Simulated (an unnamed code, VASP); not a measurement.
# Hf3Br in VASP and in the unnamed code

```
CELL_PARAMETERS angstrom
3.57919 0.00000 0.00000
0.00000 3.57919 0.00000
0.00000 0.00000 9.35866
ATOMIC_POSITIONS crystal
Hf 0.50000 0.50000 0.76217
Hf 0.00000 0.00000 0.50000
Hf 0.50000 0.50000 0.23783
Br 0.00000 0.00000 0.00000
```

Change from the starting cell: species swapped into the Tm3Mg type (P4/mmm, No. 123).

Alike in both runs: task relaxation of cell and atoms; functional PBE; k mesh 6 × 6 × 2; occupations gaussian, width 0.1 eV; no spin polarisation.

```csv
,VASP,unnamed code
version,VASP 6.6.1,unnamed code
potentials or method,"VASP PAW PBE potentials, release 64 (Hf_pv, Br), cutoff 600 eV","scalar-relativistic, plane waves, PAW"
valence electrons in the cell,37,85
```

```csv
,VASP,unnamed code,unnamed code less VASP
"gap on the k mesh at the Fermi level, each at its own relaxed structure (eV)",none,none,-
relaxed volume (Å³/atom),22.68,22.72,+0.046
relaxed cell length with the largest relative difference (Å),8.786,8.832,+0.0456
```

A gap of «none» marks a metal or a gap that the smearing closes. VASP's potentials hold 37 valence electrons a cell and the unnamed code's 85, so a difference there can come from the potentials and not from the codes.

Spin-orbit coupling is off throughout. Noted on VASP's run: the volume moved by over 15 %.

How long it took:

|  | VASP | unnamed code |
| --- | --- | --- |
| wall time | not given | 41 s |
| run on | 1 core | 1 thread |
| processor | Intel Xeon Platinum 8481C (Sapphire Rapids) | Intel Xeon Platinum 8488C (Sapphire Rapids) |
| launch command | `mpirun -np 1 vasp_std > vasp.out` | `dft run input.yaml --threads 1 --pin off --max-ram 2560MiB --backend cpu --events-out ev --progress --plain --runs-dir out` |

Each run was timed once on a shared host, so it is rough. The unnamed code's time covers its whole relaxation, of 6 steps. The unnamed code was a development build.
